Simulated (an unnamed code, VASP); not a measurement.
## Two plane-wave programs on BiTe

```
Bi Te
1.0
     2.42271    1.39875    3.31729
    -2.42271    1.39875    3.31729
     0.00000   -2.79750    3.31729
Bi Te
1 1
Direct
  0.50000 0.50000 0.50000
  0.00000 0.00000 0.00000
```

Alike in both runs: task single point; functional PBE-based screened hybrid with a share of 0.15 of exact exchange and HFSCREEN = 0.2; k mesh 4 × 4 × 4; occupations fermi-dirac, width 0.05 eV; no spin polarisation.

|  | VASP | unnamed code |
| --- | --- | --- |
| version | VASP 6.6.1 | unnamed code |
| potentials or method | VASP PAW PBE potentials, release 64 (Bi_d, Te) | unnamed-code PAW |
| plane-wave cutoff (eV) | 520 | 420 |
| valence electrons in the cell | 21 | 31 |

```tsv
	VASP	unnamed code	unnamed code less VASP
gap on the k mesh at the Fermi level (eV)	none	none	-
pressure (GPa)	-1.2	-1.1	+0.14
traceless stress, the component that is largest in VASP (GPa)	0.32	0.28	-0.035
```

VASP's potentials were made for PBE, not for PBE-based screened hybrid. A gap of «none» marks a metal or a gap that the smearing closes. The functional is the same, so the differences come from potentials, cutoffs and numerics. VASP's potentials hold 21 valence electrons a cell and the unnamed code's 31, so a difference there can come from the potentials and not from the codes.

The k mesh is coarse, so the values compare programs but aren't converged. Neither program's run includes spin-orbit coupling.

Run times:

|  | VASP | unnamed code |
| --- | --- | --- |
| wall time | not given | 14 s |
| run on | 1 core | 2 threads |
| processor | Intel Xeon 6975P-C (Granite Rapids) | Arm Neoverse V2 |
| launch command | `mpirun -np 1 vasp_std > vasp.out` | `dft run input.yaml --threads 2 --pin off --max-ram 5632MiB --backend cpu --events-out ev --progress --plain --runs-dir out` |

Each run was timed once on a host shared with other jobs, which can slow it. A time includes anything else that the run computed. The unnamed code was a development build. These times show the scale of the cost.
